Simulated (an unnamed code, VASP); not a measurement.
# HfSi2 in VASP and in the unnamed code

File INCAR:

```
PREC = Accurate
ENCUT = 500
EDIFF = 1E-7
ISMEAR = 0
SIGMA = 0.1
LREAL = F
LASPH = T
NELM = 120
ALGO = Normal
ISIF = 3
LWAVE = F
LCHARG = F
GGA = PS
IBRION = 2
NSW = 70
EDIFFG = -0.005
GGA_COMPAT = F
NELMIN = 4
```

File KPOINTS:

```
Automatic mesh
0
Gamma
  10 10 10
```

Contents of POSCAR:

```
HfSi2
1.0
    1.8412674751     -7.2960000437      0.0000000000
    1.8412674751      7.2960000437      0.0000000000
    0.0000000000      0.0000000000      3.6597920204
Hf Si
2 4
Direct
    0.8945372355      0.1054627645      0.2500000000
    0.1054627645      0.8945372355      0.7500000000
    0.5542797311      0.4457202689      0.2500000000
    0.4457202689      0.5542797311      0.7500000000
    0.2502818288      0.7497181712      0.2500000000
    0.7497181712      0.2502818288      0.7500000000
```

Input for the unnamed code:

```yaml
crystal:
  lattice:
    - [1.8412674751, -7.2960000437, 0.0]
    - [1.8412674751, 7.2960000437, 0.0]
    - [0.0, 0.0, 3.6597920204]
  atoms:
    - { symbol: Hf, position: [0.8945372355, 0.1054627645, 0.25] }
    - { symbol: Hf, position: [0.1054627645, 0.8945372355, 0.75] }
    - { symbol: Si, position: [0.5542797311, 0.4457202689, 0.25] }
    - { symbol: Si, position: [0.4457202689, 0.5542797311, 0.75] }
    - { symbol: Si, position: [0.2502818288, 0.7497181712, 0.25] }
    - { symbol: Si, position: [0.7497181712, 0.2502818288, 0.75] }
basis:
  ecutwfc: 420
kpoints:
  mp_grid: { grid: [10, 10, 10] }
hamiltonian:
  xc: pbesol
scf:
  occupations: { method: gaussian, width: 0.1 }
output:
  forces: true
  stress: true
  eigenvalues: true
  write_density: true
  write_potential: true
  elf: true
  volumetric_format: npy
relax:
  adjacent_minimum: "off"
  f_tol: 0.005
  max_steps: 50
  cell: { stress_tol: 0.05 }
```

Alike in both runs: task relaxation of cell and atoms; functional PBEsol; k mesh 10 × 10 × 10; occupations gaussian, width 0.1 eV; no spin polarisation.

|  | VASP | unnamed code |
| --- | --- | --- |
| version | VASP 6.6.1 | unnamed code |
| potentials or method | VASP PAW PBE potentials, release 64 (Hf_pv, Si) | scalar-relativistic, plane waves, PAW |
| plane-wave cutoff (eV) | 500 | 420 |
| valence electrons in the cell | 36 | 68 |

VASP gave:

```
gap on the k mesh at the Fermi level, each at its own relaxed structure (eV)  : none
relaxed volume (Å³/atom)                                                      : 15.90
relaxed length of the cell vector where the two differ most in proportion (Å) : 7.408
```

Problem. Which values does the unnamed code return?

Solution. gap on the k mesh at the Fermi level, each at its own relaxed structure (eV): none; relaxed volume (Å³/atom): 15.87; relaxed length of the cell vector where the two differ most in proportion (Å): 7.401.

VASP's potentials were made for PBE, not for PBEsol. A gap of «none» marks a metal or a gap that the smearing closes. VASP's potentials hold 36 valence electrons a cell and the unnamed code's 68, so a difference there can come from the potentials and not from the codes.

Spin-orbit coupling is off throughout.

Time and hardware:

|  | VASP | unnamed code |
| --- | --- | --- |
| wall time | not given | 139 s |
| run on | 1 core | 2 threads |
| processor | virtual AMD Turin | Intel Xeon at 2.7 GHz |
| launch command | `mpirun -np 1 vasp_std > vasp.out` | `dft run input.yaml --threads 2 --pin off --max-ram 5120MiB --backend cpu --events-out ev --progress --plain --runs-dir out` |

Each time is that of a single run on a shared host, so it is rough. The unnamed code's time covers its whole relaxation, of 6 steps. The unnamed code was a development build. These times show the scale of the cost.
